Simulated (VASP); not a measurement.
# MgSe (P6_3mc) in VASP: a series of runs

MgSe is run at these levels: PBE; tasks: electric field gradients.

Program: VASP 6.6.1. These are calculated values, not measurements. Logs are shortened: lines on timing, memory, paths and dates and some standing lists are left out, and cuts for length are marked.

### 1 The cell of the first run

The structure is hexagonal, space group P6_3mc (No. 186). The conventional cell has a = 4.135 Å, b = 4.135 Å, c = 6.678 Å, α = 90.00°, β = 90.00°, γ = 120.00°. Within 3.3 Å of Mg (site symmetry 3m) lie 4 Se at 2.52 to 2.53 Å. Se (site symmetry 3m) has 4 Mg at 2.52 to 2.53 Å within 3.3 Å.

### 2 Electric field gradients, PBE (24.72 Å³/atom)

File INCAR:

```
  ALGO = Normal
  EDIFF = 1E-8
  ENCUT = 520
  GGA = PE
  GGA_COMPAT = False
  ISIF = 2
  ISMEAR = -1
  LASPH = True
  LCHARG = False
  LEFG = True
  LREAL = False
  LWAVE = False
  NBANDS = 16
  NELM = 120
  PREC = Accurate
  SIGMA = 0.01
```

File KPOINTS:

```
k-points
0
Gamma
  7 7 4
```

File POSCAR:

```
MgSe
1.0
    4.1352906406      0.0000000000      0.0000000000
   -2.0676453203      3.5812667468      0.0000000000
    0.0000000000      0.0000000000      6.6775620933
Mg Se
2 2
Direct
    0.6666666667      0.3333333333      0.4983122400
    0.3333333333      0.6666666667      0.9983122400
    0.6666666667      0.3333333333      0.8766877600
    0.3333333333      0.6666666667      0.3766877600
```

Potentials or basis: VASP PAW PBE potentials, release 64 (Mg, Se).

Launch:

```
cat potpaw_PBE.64/Mg/POTCAR potpaw_PBE.64/Se/POTCAR > POTCAR
mpirun -np 1 vasp_std > vasp.out
```

OUTCAR:

```text
EDIFF = 1E-8
   ENCUT = 520
   GGA = PE
   ISIF = 2
   ISMEAR = -1
   LASPH = True
   LREAL = False
   NELM = 120
   PREC = Accurate

 ion  position               nearest neighbor table
   1  0.667  0.333  0.498-   4 2.52   4 2.52   4 2.52   3 2.53
   2  0.333  0.667  0.998-   3 2.52   3 2.52   3 2.52   4 2.53
   3  0.667  0.333  0.877-   2 2.52   2 2.52   2 2.52   1 2.53
   4  0.333  0.667  0.377-   1 2.52   1 2.52   1 2.52   2 2.53

  LATTYP: Found a hexagonal cell.
 ALAT       =     4.1352906406
 C/A-ratio  =     1.6147745524

  Lattice vectors:

 A1 = (   4.1352906406,   0.0000000000,   0.0000000000)
 A2 = (  -2.0676453203,   3.5812667468,   0.0000000000)
 A3 = (   0.0000000000,   0.0000000000,   6.6775620933)

Analysis of symmetry for initial positions (statically):
=====================================================================
 Subroutine PRICEL returns:
 Original cell was already a primitive cell.

 Routine SETGRP: Setting up the symmetry group for a
 hexagonal supercell.

 Subroutine GETGRP returns: Found 12 space group operations
 (whereof  6 operations were pure point group operations)
 out of a pool of 24 trial point group operations.

The static configuration has the point symmetry C_3v.
 The point group associated with its full space group is C_6v.

Analysis of symmetry for dynamics (positions and initial velocities):
=====================================================================
 Subroutine PRICEL returns:
 Original cell was already a primitive cell.

 Routine SETGRP: Setting up the symmetry group for a
 hexagonal supercell.

 Subroutine GETGRP returns: Found 12 space group operations
 (whereof  6 operations were pure point group operations)
 out of a pool of 24 trial point group operations.

The dynamic configuration has the point symmetry C_3v.
 The point group associated with its full space group is C_6v.

 Subroutine INISYM returns: Found 12 space group operations
 (whereof  6 operations are pure point group operations),
 and found     1 'primitive' translations

----------------------------------------------------------------------------------------

                                     Primitive cell

  volume of cell :      98.8919

  direct lattice vectors                    reciprocal lattice vectors
     4.135290641  0.000000000  0.000000000     0.241820971  0.139615403  0.000000000
    -2.067645320  3.581266747  0.000000000     0.000000000  0.279230806  0.000000000
     0.000000000  0.000000000  6.677562093     0.000000000  0.000000000  0.149755253

  length of vectors
     4.135290641  4.135290641  6.677562093     0.279230806  0.279230806  0.149755253

  position of ions in fractional coordinates (direct lattice)
     0.666666667  0.333333333  0.498312240
     0.333333333  0.666666667  0.998312240
     0.666666667  0.333333333  0.876687760
     0.333333333  0.666666667  0.376687760

  ion indices of the primitive-cell ions
   primitive index   ion index
                 1           1
                 2           2
                 3           3
                 4           4

----------------------------------------------------------------------------------------

 KPOINTS: k-points

Automatic generation of k-mesh.
 Grid dimensions read from file:
 generate k-points for:    7    7    4

 Generating k-lattice:

  Cartesian coordinates                     Fractional coordinates (reciprocal lattice)
     0.034545853  0.019945058  0.000000000     0.142857143  0.000000000  0.000000000
     0.000000000  0.039890115  0.000000000     0.000000000  0.142857143  0.000000000
     0.000000000  0.000000000  0.037438813     0.000000000  0.000000000  0.250000000

  Length of vectors
     0.039890115  0.039890115  0.037438813

  Shift w.r.t. Gamma in fractional coordinates (k-lattice)
     0.000000000  0.000000000  0.000000000
[... 39 lines left out ...]
   NGXF,Y,Z  is equivalent  to a cutoff of  25.73, 25.73, 24.90 a.u.
 SYSTEM =  unknown system
   PREC   = accura    normal or accurate (medium, high low for compatibility)
   ISTART =      0    job   : 0-new  1-cont  2-samecut
   ICHARG =      2    charge: 1-file 2-atom 10-const
   ISPIN  =      1    spin polarized calculation?
   LNONCOLLINEAR =      F non collinear calculations
   LSORBIT =      F    spin-orbit coupling
   LASPH  =      T    aspherical Exc in radial PAW
   ENCUT  =  520.0 eV  38.22 Ry    6.18 a.u.   7.69  7.69 12.42*2*pi/ulx,y,z
   NELM   =    120;   NELMIN=  2; NELMDL= -5     # of ELM steps
   EDIFF  = 0.1E-07   stopping-criterion for ELM
   LREAL  =      F    real-space projection
   EDIFFG = 0.1E-06   stopping-criterion for IOM
   NSW    =      0    number of steps for IOM
   IBRION =     -1    ionic relax: 0-MD 1-quasi-New 2-CG
   NFREE  =      0    steps in history (QN), initial steepest desc. (CG)
   ISIF   =      2    stress and relaxation
   ISYM   =      2    0-nonsym 1-usesym 2-fastsym
   POTIM  = 0.5000    time-step for ionic-motion
   TEBEG  =    0.0;   TEEND  =   0.0 temperature during run
   PSTRESS=    0.0 pullay stress
   NELECT =      16.0000    total number of electrons
   NUPDOWN=      -1.0000    fix difference up-down
   EMIN   =  10.00;   EMAX   =-10.00  energy-range for DOS
   EFERMI =   0.00;   METHOD = LEGACY
   ISMEAR =    -1;   SIGMA  =   0.01  broadening in eV -4-tet -1-fermi 0-gaus
   EFERMI_NEDOS =   21; number of points for ismear=-14 and -15
   IALGO  =     38    algorithm
   IMIX   =      4    mixing-type and parameters
     AMIX     =   0.40;   BMIX     =  1.00
     AMIX_MAG =   1.60;   BMIX_MAG =  1.00
  volume/ion in A,a.u.               =      24.72       166.84
  Fermi-wavevector in a.u.,A,eV,Ry     =   0.892061  1.685751 10.827150  0.795773
  Thomas-Fermi vector in A             =   2.013962
   LORBIT       =      0    0 simple, 1 ext, 2 COOP (PROOUT), +10 PAW based schemes
   GGA     = PE    functional components
   LHFCALC =     F    Hartree Fock is set to
   AEXX    =    0.0000 exact exchange contribution
   IVDW    =     0    specifies the selected vdW correction
   LEPSILON=     F    determine dielectric tensor
   LRPA    =     F    only Hartree local field effects (RPA)
 non-spin polarized calculation
  energy-cutoff  :      520.00
  volume of cell :       98.89
 maximum number of plane-waves:      2707
 NGX is ok and might be reduce to    32
   NGX = 15   NGY = 15   NGZ = 25

 number of electron      16.0000001 magnetization

 Free energy of the ion-electron system (eV)
  ---------------------------------------------------
  ext. energy  EPLUGINS =         0.00000000
  ---------------------------------------------------
  free energy    TOTEN  =       -14.94466816 eV

  energy without entropy =      -14.94466816  energy(sigma->0) =      -14.94466816

 E-fermi :   1.3290     XC(G=0):  -8.4082

 val. band max:        1.1080307864   @ k =   0.0000   0.0000   0.0000
 cond. band min:       4.0444195116   @ k =   0.0000   0.0000   0.0000
 fundamental gap:      2.9363887251
 Fermi energy:         1.3289862084

 k-point     1 :       0.0000    0.0000    0.0000
  band No.  band energies     occupation
      1     -10.7733      2.00000
      2     -10.1038      2.00000
      3      -2.3764      2.00000
      4       0.5719      2.00000
      5       0.5719      2.00000
      6       1.0421      2.00000
[... 433 lines left out ...]
      3      -1.9579      2.00000
      4      -1.9579      2.00000
      5      -0.8633      2.00000
      6      -0.8633      2.00000
[... 8 lines left out ...]
     15       9.6680      0.00000
     16       9.6680      0.00000

------------------------ aborting loop because EDIFF is reached ----------------------------------------

  FORCE on cell =-STRESS in cart. coord.  units (eV):
  Direction    XX          YY          ZZ          XY          YZ          ZX
  --------------------------------------------------------------------------------------
  -------------------------------------------------------------------------------------
  Total        2.8286855      2.8286855      2.7777397      0.0000000      0.0000000      0.0000000
  in kB       45.8283896     45.8283896     45.0030021      0.0000000      0.0000000      0.0000000
  external PRESSURE =      45.5532604 kB  Pullay stress =       0.0000000 kB

 VOLUME and BASIS-vectors are now :
 -----------------------------------------------------------------------------
  energy-cutoff  :      520.00
  volume of cell :       98.89
      direct lattice vectors                 reciprocal lattice vectors
     4.135290641  0.000000000  0.000000000     0.241820971  0.139615403  0.000000000
    -2.067645320  3.581266747  0.000000000     0.000000000  0.279230806  0.000000000
     0.000000000  0.000000000  6.677562093     0.000000000  0.000000000  0.149755253

 POSITION                                       TOTAL-FORCE (eV/Angst)
 -----------------------------------------------------------------------------------
      2.06765      1.19376      3.32751        -0.000000      0.000000     -0.017911
     -0.00000      2.38751      6.66629         0.000000     -0.000000     -0.017911
      2.06765      1.19376      5.85414        -0.000000     -0.000000      0.017911
     -0.00000      2.38751      2.51536        -0.000000     -0.000000      0.017911
 -----------------------------------------------------------------------------------
    total drift:                               -0.000000     -0.000000     -0.000987

  FREE ENERGIE OF THE ION-ELECTRON SYSTEM (eV)
  ---------------------------------------------------
  free  energy   TOTEN  =       -14.9446681630 eV

  energy  without entropy=      -14.9446681630  energy(sigma->0) =      -14.94466816

 Electric field gradients (V/A^2)
---------------------------------------------------------------------
 ion       V_xx      V_yy      V_zz      V_xy      V_xz      V_yz
---------------------------------------------------------------------
   1      -0.441    -0.441     0.882    -0.000    -0.000     0.000
   2      -0.441    -0.441     0.882    -0.000     0.000    -0.000
   3       0.211     0.212    -0.423     0.000     0.000    -0.000
   4       0.211     0.212    -0.423     0.000    -0.000     0.000
---------------------------------------------------------------------

 Electric field gradients after diagonalization (V/A^2)
 (convention: |V_zz| > |V_xx| > |V_yy|)
----------------------------------------------------------------------
 ion       V_xx      V_yy      V_zz     asymmetry (V_yy - V_xx)/ V_zz
----------------------------------------------------------------------
   1      -0.441    -0.441     0.882       0.000
   2      -0.441    -0.441     0.882       0.000
   3       0.212     0.211    -0.423       0.001
   4       0.212     0.211    -0.423       0.001
----------------------------------------------------------------------

           NMR quadrupolar parameters

 Cq : quadrupolar parameter    Cq=e*Q*V_zz/h
 eta: asymmetry parameters     (V_yy - V_xx)/ V_zz
 Q  : nuclear electric quadrupole moment in mb (millibarn)
----------------------------------------------------------------------
 ion       Cq(MHz)       eta       Q (mb)
----------------------------------------------------------------------
   1       0.002       0.000       1.000
   2       0.002       0.000       1.000
   3      -0.001       0.001       1.000
   4      -0.001       0.001       1.000
----------------------------------------------------------------------
```

Run time: 18 s. Hardware: 1 thread of Intel Xeon 6975P-C (Granite Rapids), shared host; peak memory 0.23 GiB.

Results:

```yaml
Free_energy: -14.9447 eV
Pressure: 4.6 GPa
Largest_force: 0.018 eV/Å
Band_gap_on_the_k_mesh: 2.94 eV
Largest_electric_field_gradient_by_atom: Mg +0.9; Se -0.4 V/Å²
```

Forces on the atoms (eV/Å):
```
Mg   0.000  0.000 -0.018
Mg   0.000  0.000 -0.018
Se   0.000  0.000  0.018
Se   0.000  0.000  0.018
```

Levels at points of the mesh, in eV from the valence-band top:
```
           k point  band 5  band 6  band 7  band 8  band 9  band 10  band 11  band 12
(0.00, 0.00, 0.00)   -0.54   -0.07   -0.07    0.00    2.94     4.11     6.92     6.92
(0.00, 0.00, 0.50)   -0.31   -0.31   -0.31   -0.31    4.43     4.43     7.10     7.10
```

Electric field gradients, principal values (V/Å²):
| atom | least | middle | greatest (by size) |
| --- | --- | --- | --- |
| 1 Mg | -0.441 | -0.441 | 0.882 |
| 2 Mg | -0.441 | -0.441 | 0.882 |
| 3 Se | 0.211 | 0.212 | -0.423 |
| 4 Se | 0.211 | 0.212 | -0.423 |

Caveat: the cell stands under pressure; without QUAD_EFG the Cq values of the log hold for a quadrupole moment of 1 mb, not for the nuclei.

### 3 Electric field gradients, PBE (25.78 Å³/atom)

This run uses another cell than the first one, of 25.78 Å³/atom.

File INCAR:

```
PREC = Accurate
ENCUT = 520
EDIFF = 1E-8
ISMEAR = -1
SIGMA = 0.01
LREAL = F
LASPH = T
NELM = 120
ALGO = Normal
ISIF = 2
LWAVE = F
LCHARG = F
GGA = PE
LEFG = T
NBANDS = 16
GGA_COMPAT = F
```

File KPOINTS:

```
Automatic mesh
0
Gamma
  7 7 4
```

File POSCAR:

```
MgSe
1.0
    4.1931343649      0.0000000000      0.0000000000
   -2.0965671825      3.6313608815      0.0000000000
    0.0000000000      0.0000000000      6.7709666674
Mg Se
2 2
Direct
    0.6666666667      0.3333333333      0.4983122400
    0.3333333333      0.6666666667      0.9983122400
    0.6666666667      0.3333333333      0.8766877600
    0.3333333333      0.6666666667      0.3766877600
```

Potentials or basis: VASP PAW PBE potentials, release 64 (Mg, Se).

Launch:

```
cat potpaw_PBE.64/Mg/POTCAR potpaw_PBE.64/Se/POTCAR > POTCAR
mpirun -np 1 vasp_std > vasp.out
```

OUTCAR:

```text
PREC = Accurate
   ENCUT = 520
   EDIFF = 1E-8
   ISMEAR = -1
   LREAL = F
   LASPH = T
   NELM = 120
   ISIF = 2
   GGA = PE

 ion  position               nearest neighbor table
   1  0.667  0.333  0.498-   4 2.56   4 2.56   4 2.56   3 2.56
   2  0.333  0.667  0.998-   3 2.56   3 2.56   3 2.56   4 2.56
   3  0.667  0.333  0.877-   2 2.56   2 2.56   2 2.56   1 2.56
   4  0.333  0.667  0.377-   1 2.56   1 2.56   1 2.56   2 2.56

  LATTYP: Found a hexagonal cell.
 ALAT       =     4.1931343649
 C/A-ratio  =     1.6147745524

  Lattice vectors:

 A1 = (   4.1931343649,   0.0000000000,   0.0000000000)
 A2 = (  -2.0965671825,   3.6313608815,   0.0000000000)
 A3 = (   0.0000000000,   0.0000000000,   6.7709666674)

Analysis of symmetry for initial positions (statically):
=====================================================================
 Subroutine PRICEL returns:
[... 660 lines left out ...]
      2.09657      1.21045      3.37406        -0.000000     -0.000000     -0.012596
     -0.00000      2.42091      6.75954         0.000000     -0.000000     -0.012596
      2.09657      1.21045      5.93602         0.000000      0.000000      0.012596
     -0.00000      2.42091      2.55054        -0.000000     -0.000000      0.012596
 -----------------------------------------------------------------------------------
    total drift:                               -0.000000     -0.000000      0.000192

  FREE ENERGIE OF THE ION-ELECTRON SYSTEM (eV)
  ---------------------------------------------------
  free  energy   TOTEN  =       -15.0313129351 eV

  energy  without entropy=      -15.0313129351  energy(sigma->0) =      -15.03131294

 Electric field gradients (V/A^2)
---------------------------------------------------------------------
 ion       V_xx      V_yy      V_zz      V_xy      V_xz      V_yz
---------------------------------------------------------------------
   1      -0.417    -0.417     0.834     0.000    -0.000     0.000
   2      -0.417    -0.417     0.834     0.000     0.000    -0.000
   3       0.388     0.388    -0.776    -0.000     0.000    -0.000
   4       0.388     0.388    -0.776    -0.000    -0.000     0.000
---------------------------------------------------------------------

 Electric field gradients after diagonalization (V/A^2)
 (convention: |V_zz| > |V_xx| > |V_yy|)
----------------------------------------------------------------------
 ion       V_xx      V_yy      V_zz     asymmetry (V_yy - V_xx)/ V_zz
----------------------------------------------------------------------
   1      -0.417    -0.417     0.834       0.000
   2      -0.417    -0.417     0.834       0.000
   3       0.388     0.388    -0.776       0.000
   4       0.388     0.388    -0.776       0.000
----------------------------------------------------------------------

           NMR quadrupolar parameters

 Cq : quadrupolar parameter    Cq=e*Q*V_zz/h
 eta: asymmetry parameters     (V_yy - V_xx)/ V_zz
 Q  : nuclear electric quadrupole moment in mb (millibarn)
----------------------------------------------------------------------
 ion       Cq(MHz)       eta       Q (mb)
----------------------------------------------------------------------
   1       0.002       0.000       1.000
   2       0.002       0.000       1.000
   3      -0.002       0.000       1.000
   4      -0.002       0.000       1.000
----------------------------------------------------------------------
```

stdout:

```text
POSCAR found type information on POSCAR MgSe
 POSCAR found :  2 types and       4 ions
 scaLAPACK will be used
 LDA part: xc-table for (Slater+PW92), standard interpolation
 POSCAR, INCAR and KPOINTS ok, starting setup
 FFT: planning ... GRIDC
 FFT: planning ... GRID_SOFT
 FFT: planning ... GRID
 WAVECAR not read
 entering main loop
ion   1

ion   2

ion   3

ion   4
```

Run time: 19 s. Hardware: 1 thread of Intel Xeon 6975P-C (Granite Rapids), shared host; peak memory 0.23 GiB.

Results:

```yaml
Free_energy: -15.0313 eV
Pressure: 2.1 GPa
Largest_force: 0.013 eV/Å
Band_gap_on_the_k_mesh: 2.75 eV
Largest_electric_field_gradient_by_atom: Mg +0.8; Se -0.8 V/Å²
```

Forces on the atoms (eV/Å):
```
Mg   0.000  0.000 -0.013
Mg   0.000  0.000 -0.013
Se   0.000  0.000  0.013
Se   0.000  0.000  0.013
```

Levels at points of the mesh, in eV from the valence-band top:
```
           k point  band 6  band 7  band 8  band 9  band 10  band 11
(0.00, 0.00, 0.00)   -0.06   -0.06    0.00    2.75     3.98     6.84
(0.00, 0.00, 0.50)   -0.30   -0.30   -0.30    4.26     4.26     7.03
```

Electric field gradients, principal values (V/Å²):
```
atom   least  middle  greatest (by size)
1 Mg  -0.417  -0.417               0.834
2 Mg  -0.417  -0.417               0.834
3 Se   0.388   0.388              -0.776
4 Se   0.388   0.388              -0.776
```

Caveat: without QUAD_EFG the Cq values of the log hold for a quadrupole moment of 1 mb, not for the nuclei.
